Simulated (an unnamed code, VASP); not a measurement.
**One calculation of TlH5, two programs**

The input INCAR:

```
  PREC = Accurate
  ENCUT = 910
  EDIFF = 1E-7
  ISMEAR = 0
  SIGMA = 0.1
  LREAL = False
  LASPH = True
  NELM = 120
  ALGO = Normal
  ISIF = 3
  LWAVE = False
  LCHARG = False
  GGA = PE
  IBRION = 2
  NSW = 90
  EDIFFG = -0.04
  GGA_COMPAT = False
  NELMIN = 4
```

KPOINTS

```
Automatic mesh
0
Gamma
  6 6 4
```

File POSCAR:

```
TlH5
1.0
    4.7674438200      0.0000000000      0.0000000000
   -2.3837219100      4.1287274600      0.0000000000
    0.0000000000      0.0000000000      3.8792927700
Tl H
1 5
Direct
    0.0000000000      0.0000000000      0.0000000000
    0.3333333300      0.6666666700      0.0000000000
    0.6666666700      0.3333333300      0.0000000000
    0.5000000000      0.0000000000      0.5000000000
    0.5000000000      0.5000000000      0.5000000000
    0.0000000000      0.5000000000      0.5000000000
```

Input for the unnamed code:

```yaml
crystal:
  lattice:
    - [4.76744382, 0.0, 0.0]
    - [-2.38372191, 4.12872746, 0.0]
    - [0.0, 0.0, 3.87929277]
  atoms:
    - { symbol: Tl, position: [0.0, 0.0, 0.0] }
    - { symbol: H, position: [0.33333333, 0.66666667, 0.0] }
    - { symbol: H, position: [0.66666667, 0.33333333, 0.0] }
    - { symbol: H, position: [0.5, 0.0, 0.5] }
    - { symbol: H, position: [0.5, 0.5, 0.5] }
    - { symbol: H, position: [0.0, 0.5, 0.5] }
basis:
  ecutwfc: 420
kpoints:
  mp_grid: { grid: [6, 6, 4] }
hamiltonian:
  xc: pbe
scf:
  occupations: { method: gaussian, width: 0.1 }
  lower_state_search: "off"
output:
  forces: true
  stress: true
  eigenvalues: true
relax:
  adjacent_minimum: "off"
  f_tol: 0.04
  max_steps: 70
  cell: { stress_tol: 0.4 }
```

Change from the starting cell: species swapped into the DyNi5 type (P6/mmm, No. 191).

Alike in both runs: task relaxation of cell and atoms; functional PBE; k mesh 6 × 6 × 4; occupations gaussian, width 0.1 eV; no spin polarisation.

```csv
,VASP,unnamed code
version,VASP 6.6.1,unnamed code
potentials or method,"VASP PAW PBE potentials, release 64 (Tl_d, H_h), cutoff 910 eV","scalar-relativistic, plane waves, PAW"
valence electrons in the cell,18,18
```

```csv
,VASP,unnamed code,unnamed code less VASP
"gap on the k mesh at the Fermi level, each at its own relaxed structure (eV)",none,none,-
relaxed volume (Å³/atom),7.62,7.58,-0.040
relaxed cell length with the largest relative difference (Å),3.361,3.274,-0.0867
```

A gap of «none» marks a metal or a gap that the smearing closes.

The k mesh is coarse, so the values compare programs but aren't converged. Neither program's run includes spin-orbit coupling. Noted on VASP's run: the volume moved by over 15 %.

Time and hardware:

|  | unnamed code | VASP |
| --- | --- | --- |
| wall time | 17 s | not given |
| run on | 1 thread | 1 core |
| processor | Arm Neoverse V1 | Intel Xeon 6975P-C (Granite Rapids) |
| launch command | `dft run input.yaml --threads 1 --pin off --max-ram 2048MiB --backend cpu --events-out ev --progress --plain --runs-dir out` | `mpirun -np 1 vasp_std > vasp.out` |

Each time is that of a single run on a shared host, so it is rough. The unnamed code's time covers its whole relaxation, of 12 steps. The unnamed code was a development build. These times show the scale of the cost.
